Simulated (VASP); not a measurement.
# PaSb (Fm-3m) in VASP: a series of runs

The runs below take PaSb through single point, with PBE, r2SCAN.

Everything below comes from runs of VASP 6.6.1. Logs are shortened: lines on timing, memory, paths and dates and some standing lists are left out, and cuts for length are marked.

## Step 1: The cell of the first run

It takes space group Fm-3m (No. 225, cubic). Conventional cell: a = 6.496 Å, b = 6.496 Å, c = 6.496 Å, α = 90.00°, β = 90.00°, γ = 90.00°. Within 4.3 Å of Pa (site symmetry m-3m) lie 6 Sb at 3.25 Å. Sb (site symmetry m-3m) has 6 Pa at 3.25 Å within 4.3 Å.

## Step 2: Single point, PBE, collinear spin

INCAR

```
ALGO = Normal
EDIFF = 1E-6
ENCUT = 520
GGA = PE
ISIF = 2
ISMEAR = 0
ISPIN = 2
LASPH = True
LCHARG = False
LMAXMIX = 6
LORBIT = 11
LREAL = False
LWAVE = False
MAGMOM = 2 0
NBANDS = 20
NELM = 150
PREC = Accurate
SIGMA = 0.05
```

KPOINTS

```
k-points
0
Gamma
  6 6 6
```

POSCAR

```
PaSb
1.0
    0.0000000000      3.2478376148      3.2478376148
    3.2478376148      0.0000000000      3.2478376148
    3.2478376148      3.2478376148      0.0000000000
Pa Sb
1 1
Direct
    0.5000000000      0.5000000000      0.5000000000
    0.0000000000      0.0000000000      0.0000000000
```

Potentials or basis: VASP PAW PBE potentials, release 64 (Pa, Sb).

Started as:

```
$ cat potpaw_PBE.64/Pa/POTCAR potpaw_PBE.64/Sb/POTCAR > POTCAR
$ mpirun -np 1 vasp_std > vasp.out
```

OUTCAR:

```text
EDIFF = 1E-6
   ENCUT = 520
   GGA = PE
   ISIF = 2
   ISMEAR = 0
   ISPIN = 2
   LASPH = True
   LORBIT = 11
   LREAL = False
   NELM = 150
   PREC = Accurate

 ion  position               nearest neighbor table
   1  0.500  0.500  0.500-   2 3.25   2 3.25   2 3.25   2 3.25   2 3.25   2 3.25
   2  0.000  0.000  0.000-   1 3.25   1 3.25   1 3.25   1 3.25   1 3.25   1 3.25

  LATTYP: Found a face centered cubic cell.
 ALAT       =     6.4956752296

  Lattice vectors:

 A1 = (   0.0000000000,   3.2478376148,   3.2478376148)
 A2 = (   3.2478376148,   0.0000000000,   3.2478376148)
 A3 = (   3.2478376148,   3.2478376148,   0.0000000000)

Analysis of symmetry for initial positions (statically):
=====================================================================
 Subroutine PRICEL returns:
 Original cell was already a primitive cell.

 Routine SETGRP: Setting up the symmetry group for a
 face centered cubic supercell.

 Subroutine GETGRP returns: Found 48 space group operations
 (whereof 48 operations were pure point group operations)
 out of a pool of 48 trial point group operations.

The static configuration has the point symmetry O_h .

Analysis of symmetry for dynamics (positions and initial velocities):
=====================================================================
 Subroutine PRICEL returns:
 Original cell was already a primitive cell.

 Routine SETGRP: Setting up the symmetry group for a
 face centered cubic supercell.

 Subroutine GETGRP returns: Found 48 space group operations
 (whereof 48 operations were pure point group operations)
 out of a pool of 48 trial point group operations.

The dynamic configuration has the point symmetry O_h .

Analysis of structural, dynamic, and magnetic symmetry:
=====================================================================
 Subroutine PRICEL returns:
 Original cell was already a primitive cell.

 Routine SETGRP: Setting up the symmetry group for a
 face centered cubic supercell.

 Subroutine GETGRP returns: Found 48 space group operations
 (whereof 48 operations were pure point group operations)
 out of a pool of 48 trial point group operations.

The overall configuration has the point symmetry O_h .

 Subroutine INISYM returns: Found 48 space group operations
 (whereof 48 operations are pure point group operations),
 and found     1 'primitive' translations

----------------------------------------------------------------------------------------

                                     Primitive cell

  volume of cell :      68.5193

  direct lattice vectors                    reciprocal lattice vectors
     0.000000000  3.247837615  3.247837615    -0.153948583  0.153948583  0.153948583
     3.247837615  0.000000000  3.247837615     0.153948583 -0.153948583  0.153948583
     3.247837615  3.247837615  0.000000000     0.153948583  0.153948583 -0.153948583

  length of vectors
     4.593136003  4.593136003  4.593136003     0.266646768  0.266646768  0.266646768

  position of ions in fractional coordinates (direct lattice)
     0.500000000  0.500000000  0.500000000
     0.000000000  0.000000000  0.000000000

  ion indices of the primitive-cell ions
   primitive index   ion index
                 1           1
                 2           2

----------------------------------------------------------------------------------------

 KPOINTS: k-points

Automatic generation of k-mesh.
 Grid dimensions read from file:
 generate k-points for:    6    6    6

 Generating k-lattice:

  Cartesian coordinates                     Fractional coordinates (reciprocal lattice)
    -0.025658097  0.025658097  0.025658097     0.166666667  0.000000000  0.000000000
     0.025658097 -0.025658097  0.025658097     0.000000000  0.166666667  0.000000000
     0.025658097  0.025658097 -0.025658097     0.000000000  0.000000000  0.166666667

  Length of vectors
     0.044441128  0.044441128  0.044441128

  Shift w.r.t. Gamma in fractional coordinates (k-lattice)
     0.000000000  0.000000000  0.000000000

 Subroutine IBZKPT returns following result:
 ===========================================

 Found     16 irreducible k-points:

 Following reciprocal coordinates:
            Coordinates               Weight
  0.000000  0.000000  0.000000      1.000000
  0.166667  0.000000  0.000000      8.000000
  0.333333  0.000000  0.000000      8.000000
  0.500000  0.000000  0.000000      4.000000
  0.166667  0.166667  0.000000      6.000000
  0.333333  0.166667  0.000000     24.000000
[... 8 lines left out ...]
 -0.333333  0.333333  0.166667     24.000000
 -0.333333  0.500000  0.166667     12.000000
   k-points           NKPTS =     16   k-points in BZ     NKDIM =     16   number of bands    NBANDS=     20
   number of dos      NEDOS =    301   number of ions     NIONS =      2
   total plane-waves  NPLWV =  46656
   dimension x,y,z NGX =    36 NGY =   36 NGZ =   36
   dimension x,y,z NGXF=    72 NGYF=   72 NGZF=   72
   ions per type =               1   1
   NGX,Y,Z   is equivalent  to a cutoff of  13.03, 13.03, 13.03 a.u.
   NGXF,Y,Z  is equivalent  to a cutoff of  26.06, 26.06, 26.06 a.u.
 SYSTEM =  unknown system
   PREC   = accura    normal or accurate (medium, high low for compatibility)
   ISTART =      0    job   : 0-new  1-cont  2-samecut
   ICHARG =      2    charge: 1-file 2-atom 10-const
   ISPIN  =      2    spin polarized calculation?
   LNONCOLLINEAR =      F non collinear calculations
   LSORBIT =      F    spin-orbit coupling
   LASPH  =      T    aspherical Exc in radial PAW
   ENCUT  =  520.0 eV  38.22 Ry    6.18 a.u.   8.54  8.54  8.54*2*pi/ulx,y,z
   NELM   =    150;   NELMIN=  2; NELMDL= -5     # of ELM steps
   EDIFF  = 0.1E-05   stopping-criterion for ELM
   LREAL  =      F    real-space projection
   EDIFFG = 0.1E-04   stopping-criterion for IOM
   NSW    =      0    number of steps for IOM
   IBRION =     -1    ionic relax: 0-MD 1-quasi-New 2-CG
   NFREE  =      0    steps in history (QN), initial steepest desc. (CG)
   ISIF   =      2    stress and relaxation
   ISYM   =      2    0-nonsym 1-usesym 2-fastsym
   POTIM  = 0.5000    time-step for ionic-motion
   TEBEG  =    0.0;   TEEND  =   0.0 temperature during run
   PSTRESS=    0.0 pullay stress
   NELECT =      18.0000    total number of electrons
   NUPDOWN=      -1.0000    fix difference up-down
   EMIN   =  10.00;   EMAX   =-10.00  energy-range for DOS
[... 5 lines left out ...]
     AMIX     =   0.40;   BMIX     =  1.00
     AMIX_MAG =   1.60;   BMIX_MAG =  1.00
  volume/ion in A,a.u.               =      34.26       231.20
  Fermi-wavevector in a.u.,A,eV,Ry     =   1.048483  1.981345 14.957108  1.099316
  Thomas-Fermi vector in A             =   2.183406
   LORBIT       =     11    0 simple, 1 ext, 2 COOP (PROOUT), +10 PAW based schemes
   GGA     = PE    functional components
   LHFCALC =     F    Hartree Fock is set to
   AEXX    =    0.0000 exact exchange contribution
   IVDW    =     0    specifies the selected vdW correction
   LEPSILON=     F    determine dielectric tensor
   LRPA    =     F    only Hartree local field effects (RPA)
 spin polarized calculation
 Gauss-broadening in eV      SIGMA  =   0.05
  energy-cutoff  :      520.00
  volume of cell :       68.52
 maximum number of plane-waves:      1868
 NGX is ok and might be reduce to    36
   NGX = 17   NGY = 17   NGZ = 17

 number of electron      18.0000000 magnetization       1.2797423

 Free energy of the ion-electron system (eV)
  ---------------------------------------------------
  ext. energy  EPLUGINS =         0.00000000
  ---------------------------------------------------
  free energy    TOTEN  =       -14.08168585 eV

  energy without entropy =      -14.06727139  energy(sigma->0) =      -14.07447862

 E-fermi :   7.6033     XC(G=0):  -9.8018

 val. band max:        7.6009665483   @ k =  -0.3333   0.3333   0.0000
 cond. band min:       7.6057229716   @ k =   0.5000   0.1667   0.0000
 fundamental gap:      0.0047564233
 Fermi energy:         7.6033386955

 spin component 1

 k-point     1 :       0.0000    0.0000    0.0000
  band No.  band energies     occupation
      1     -35.3192      1.00000
      2     -11.6197      1.00000
      3     -11.6197      1.00000
      4     -11.6197      1.00000
      5      -2.4264      1.00000
      6       6.2995      1.00000
[... 12 lines left out ...]
     19       9.7096      0.00000
     20       9.7150      0.00000
[... 323 lines left out ...]
 k-point    16 :      -0.3333    0.5000    0.1667
  band No.  band energies     occupation
      1     -35.3116      1.00000
      2     -11.7897      1.00000
      3     -11.7304      1.00000
      4     -11.7061      1.00000
      5      -1.4154      1.00000
      6       4.8812      1.00000
[... 12 lines left out ...]
     19      10.7030      0.00000
     20      11.2194      0.00000
 Fermi energy:         7.6033386955

 spin component 2

 k-point     1 :       0.0000    0.0000    0.0000
  band No.  band energies     occupation
      1     -34.6806      1.00000
      2     -11.1329      1.00000
      3     -11.1329      1.00000
      4     -11.1329      1.00000
      5      -2.3849      1.00000
      6       6.5008      1.00000
[... 12 lines left out ...]
     19      10.0538      0.00000
     20      10.0538      0.00000
[... 323 lines left out ...]
 k-point    16 :      -0.3333    0.5000    0.1667
  band No.  band energies     occupation
      1     -34.6727      1.00000
      2     -11.3088      1.00000
      3     -11.2475      1.00000
      4     -11.2234      1.00000
      5      -1.4238      1.00000
      6       5.0271      1.00000
[... 12 lines left out ...]
     19      11.1374      0.00000
     20      11.5084      0.00000

------------------------ aborting loop because EDIFF is reached ----------------------------------------

  FORCE on cell =-STRESS in cart. coord.  units (eV):
  Direction    XX          YY          ZZ          XY          YZ          ZX
  --------------------------------------------------------------------------------------
  -------------------------------------------------------------------------------------
  Total       -3.5639680     -3.5639680     -3.5639680     -0.0000000     -0.0000000     -0.0000000
  in kB      -83.3357719    -83.3357719    -83.3357719     -0.0000000     -0.0000000     -0.0000000
  external PRESSURE =     -83.3357719 kB  Pullay stress =       0.0000000 kB

 VOLUME and BASIS-vectors are now :
 -----------------------------------------------------------------------------
  energy-cutoff  :      520.00
  volume of cell :       68.52
      direct lattice vectors                 reciprocal lattice vectors
     0.000000000  3.247837615  3.247837615    -0.153948583  0.153948583  0.153948583
     3.247837615  0.000000000  3.247837615     0.153948583 -0.153948583  0.153948583
     3.247837615  3.247837615  0.000000000     0.153948583  0.153948583 -0.153948583

 POSITION                                       TOTAL-FORCE (eV/Angst)
 -----------------------------------------------------------------------------------
      3.24784      3.24784      3.24784         0.000000      0.000000      0.000000
      0.00000      0.00000      0.00000        -0.000000     -0.000000     -0.000000
 -----------------------------------------------------------------------------------
    total drift:                                0.000000      0.000000      0.000000

  FREE ENERGIE OF THE ION-ELECTRON SYSTEM (eV)
  ---------------------------------------------------
  free  energy   TOTEN  =       -14.0816858497 eV

  energy  without entropy=      -14.0672713889  energy(sigma->0) =      -14.07447862

 total charge

# of ion       s       p       d       f       tot
--------------------------------------------------
    1        2.114   5.822   0.937   1.430  10.302
    2        1.113   1.373   0.026   0.000   2.512
--------------------------------------------------
tot          3.227   7.195   0.963   1.430  12.814

 magnetization (x)

# of ion       s       p       d       f       tot
--------------------------------------------------
    1        0.014   0.015   0.086   0.995   1.110
    2       -0.005  -0.039   0.007   0.000  -0.037
--------------------------------------------------
tot          0.008  -0.024   0.093   0.995   1.073
```

Run time: 32 s. Hardware: 1 thread of Intel Xeon 6975P-C (Granite Rapids), shared host; peak memory 0.26 GiB.

What came out:

* Free energy: -14.0817 eV
* Pressure: -8.3 GPa
* Net moment: 1.28 μB per cell
* Site moments: Pa +1.11; Sb -0.04 μB
* Valence electrons inside the program's atomic spheres: Pa 10.30; Sb 2.51

Caveat: the cell stands under tension; spin-orbit coupling is left out, which moves the levels of the heavy elements.

## Step 3: Single point, r2SCAN

This run uses another cell than the first one, of 29.26 Å³/atom.

POSCAR

```
PaSb
1.0
    0.0000000000      3.0813263090      3.0813263090
    3.0813263090      0.0000000000      3.0813263090
    3.0813263090      3.0813263090      0.0000000000
Pa Sb
1 1
Direct
    0.5000000000      0.5000000000      0.5000000000
    0.0000000000      0.0000000000      0.0000000000
```

INCAR.step1

```
ALGO = Normal
EDIFF = 1E-4
ENCUT = 520
GGA = PE
ISMEAR = 0
LASPH = T
LCHARG = F
LREAL = F
LWAVE = T
NBANDS = 16
NELM = 100
PREC = Accurate
SIGMA = 0.05
```

INCAR.step2

```
ALGO = Normal
EDIFF = 1E-7
ENCUT = 520
ISIF = 2
ISMEAR = 0
ISTART = 1
LASPH = T
LCHARG = F
LMIXTAU = T
LREAL = F
LWAVE = F
METAGGA = R2SCAN
NBANDS = 16
NELM = 100
PREC = Accurate
SIGMA = 0.05
```

KPOINTS

```
k-points
0
Gamma
  10 10 10
```

Potentials or basis: VASP PAW PBE potentials, release 64 (Pa, Sb).

Started as:

```
$ cat potpaw_PBE.64/Pa/POTCAR potpaw_PBE.64/Sb/POTCAR > POTCAR
$ cp INCAR.step1 INCAR
$ mpirun -np 1 vasp_std > vasp.out
$ cp INCAR.step2 INCAR
$ mpirun -np 1 vasp_std > vasp.out
```

OUTCAR:

```text
EDIFF = 1E-7
   ENCUT = 520
   ISIF = 2
   ISMEAR = 0
   ISTART = 1
   LASPH = T
   LREAL = F
   METAGGA = R2SCAN
   NELM = 100
   PREC = Accurate

 ion  position               nearest neighbor table
   1  0.500  0.500  0.500-   2 3.08   2 3.08   2 3.08   2 3.08   2 3.08   2 3.08
   2  0.000  0.000  0.000-   1 3.08   1 3.08   1 3.08   1 3.08   1 3.08   1 3.08

  LATTYP: Found a face centered cubic cell.
 ALAT       =     6.1626526180

  Lattice vectors:

 A1 = (   0.0000000000,   3.0813263090,   3.0813263090)
 A2 = (   3.0813263090,   0.0000000000,   3.0813263090)
 A3 = (   3.0813263090,   3.0813263090,   0.0000000000)

Analysis of symmetry for initial positions (statically):
=====================================================================
 Subroutine PRICEL returns:
 Original cell was already a primitive cell.

 Routine SETGRP: Setting up the symmetry group for a
 face centered cubic supercell.

 Subroutine GETGRP returns: Found 48 space group operations
 (whereof 48 operations were pure point group operations)
 out of a pool of 48 trial point group operations.

The static configuration has the point symmetry O_h .

[... 161 lines left out ...]

 val. band max:        9.4591625266   @ k =   0.0000   0.0000   0.0000
 cond. band min:       9.5218485324   @ k =  -0.3000   0.3000   0.0000
 fundamental gap:      0.0626860058
 Fermi energy:         9.4843811487

 k-point     1 :       0.0000    0.0000    0.0000
  band No.  band energies     occupation
      1     -34.4918      2.00000
      2     -10.3720      2.00000
      3     -10.3720      2.00000
      4     -10.3720      2.00000
      5      -1.7119      2.00000
      6       7.8398      2.00000
[... 433 lines left out ...]
      3     -10.5004      2.00000
      4     -10.4870      2.00000
      5      -0.5540      2.00000
      6       5.7242      2.00000
[... 8 lines left out ...]
     15      10.7731      0.00000
     16      11.1752      0.00000

 [... further k-points ...]

------------------------ aborting loop because EDIFF is reached ----------------------------------------

  FORCE on cell =-STRESS in cart. coord.  units (eV):
  Direction    XX          YY          ZZ          XY          YZ          ZX
  --------------------------------------------------------------------------------------
  -------------------------------------------------------------------------------------
  Total       -0.0033202     -0.0033202     -0.0033202      0.0000000      0.0000000     -0.0000000
  in kB       -0.0909149     -0.0909149     -0.0909149      0.0000000      0.0000000     -0.0000000
  external PRESSURE =      -0.0909149 kB  Pullay stress =       0.0000000 kB

 VOLUME and BASIS-vectors are now :
 -----------------------------------------------------------------------------
  energy-cutoff  :      520.00
  volume of cell :       58.51
      direct lattice vectors                 reciprocal lattice vectors
     0.000000000  3.081326309  3.081326309    -0.162267787  0.162267787  0.162267787
     3.081326309  0.000000000  3.081326309     0.162267787 -0.162267787  0.162267787
     3.081326309  3.081326309  0.000000000     0.162267787  0.162267787 -0.162267787

 POSITION                                       TOTAL-FORCE (eV/Angst)
 -----------------------------------------------------------------------------------
      3.08133      3.08133      3.08133        -0.000000     -0.000000      0.000000
      0.00000      0.00000      0.00000         0.000000      0.000000     -0.000000
 -----------------------------------------------------------------------------------
    total drift:                               -0.000000     -0.000000      0.000000

  FREE ENERGIE OF THE ION-ELECTRON SYSTEM (eV)
  ---------------------------------------------------
  free  energy   TOTEN  =      -103.6317993297 eV

  energy  without entropy=     -103.6297657023  energy(sigma->0) =     -103.63078252
```

OSZICAR.step1:

```text
N       E                     dE             d eps       ncg     rms          rms(c)
DAV:   1     0.147272704026E+03    0.14727E+03   -0.73456E+03  1504   0.105E+03
DAV:   2     0.190108821291E+01   -0.14537E+03   -0.13972E+03  1816   0.242E+02
DAV:   3    -0.129741145451E+02   -0.14875E+02   -0.14434E+02  1936   0.865E+01
DAV:   4    -0.144429682261E+02   -0.14689E+01   -0.14670E+01  2624   0.245E+01
DAV:   5    -0.144598559203E+02   -0.16888E-01   -0.16881E-01  2000   0.245E+00    0.307E+01
DAV:   6    -0.144253088015E+02    0.34547E-01   -0.52140E-02  2200   0.131E+00    0.184E+01
DAV:   7    -0.144147722515E+02    0.10537E-01   -0.47883E-02  2464   0.164E+00    0.368E-01
DAV:   8    -0.144141987730E+02    0.57348E-03   -0.74921E-03  2384   0.530E-01    0.136E-01
DAV:   9    -0.144140795127E+02    0.11926E-03   -0.10480E-03  2216   0.158E-01    0.798E-02
DAV:  10    -0.144141005049E+02   -0.20992E-04   -0.55324E-05   968   0.524E-02
   1 F= -.14414101E+02 E0= -.14412270E+02  d E =-.366173E-02
```

Run time: 69 s. Hardware: 1 thread of Intel Xeon 6975P-C (Granite Rapids), shared host; peak memory 0.23 GiB.

Results:

```yaml
Free_energy: -103.6318 eV
Pressure: 0.0 GPa
Band_gap_on_the_k_mesh: zero (bands 9 and 10 overlap by 0.08 eV)
```

Levels at points of the mesh, in eV from the Fermi level:
```
           k point  band 5  band 6  band 7  band 8  band 9  band 10  band 11  band 12  band 13  band 14
(0.00, 0.00, 0.00)  -11.20   -1.64   -1.64   -1.64   -0.03     0.11     0.11     0.11     0.91     0.91
(0.50, 0.00, 0.00)   -8.91   -5.45   -3.36   -3.36   -0.06     0.31     0.31     0.59     0.59     0.71
(0.50, 0.50, 0.00)  -10.26   -2.64   -1.86   -1.74   -1.74     0.37     0.44     0.53     0.53     0.66
```

Caveat: the PAW data sets were made with another functional, which shifts forces and pressure a little; spin-orbit coupling is left out, which moves the levels of the heavy elements.

The gap in the log of VASP goes by the Fermi energy; the results here count the filled bands.